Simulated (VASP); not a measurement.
KTiB4, 6 atoms in the cell. The structure is hexagonal, space group P6/mmm (No. 191). The conventional cell has a = 3.100 Å, b = 3.100 Å, c = 6.872 Å, α = 90.00°, β = 90.00°, γ = 120.00°. Within 3.5 Å of K (site symmetry 6/mmm) lie 12 B at 2.56 Å and 6 K at 3.10 Å and 2 Ti at 3.44 Å. Within 3.2 Å of Ti (site symmetry 6/mmm) lie 12 B at 2.40 Å and 6 Ti at 3.10 Å. B (site symmetry 3m) has 3 B at 1.79 Å and 3 Ti at 2.40 Å and 3 K at 2.56 Å within 2.6 Å. 

- Program: VASP 6.6.1
- Task: single point
- Functional: PBE
- Potentials or basis: VASP PAW PBE potentials, release 64 (K_sv, Ti_sv, B)
- Cutoff: 500 eV
- k mesh: 6 × 6 × 4
- Occupations: gaussian, width 0.1 eV
- Spin: no spin polarisation
- Dipole correction: no
- Further INCAR settings: ALGO = Normal; EDIFF = 1e-06; NBANDS = 26

Potentials or basis: VASP PAW PBE potentials, release 64 (K_sv, Ti_sv, B).

The run is started by

```bash
$ cat potpaw_PBE.64/K_sv/POTCAR potpaw_PBE.64/Ti_sv/POTCAR potpaw_PBE.64/B/POTCAR > POTCAR
$ mpirun -np 1 vasp_std > vasp.out
```

Hardware: 1 thread of Intel Xeon 8481C (shared host).

Question: Estimate the wall time of this run.

Answer: Wall time 41 s on 1 thread of Intel Xeon 8481C (shared host), peak memory 0.18 GiB. Counts: scf iterations 16, k points 21.
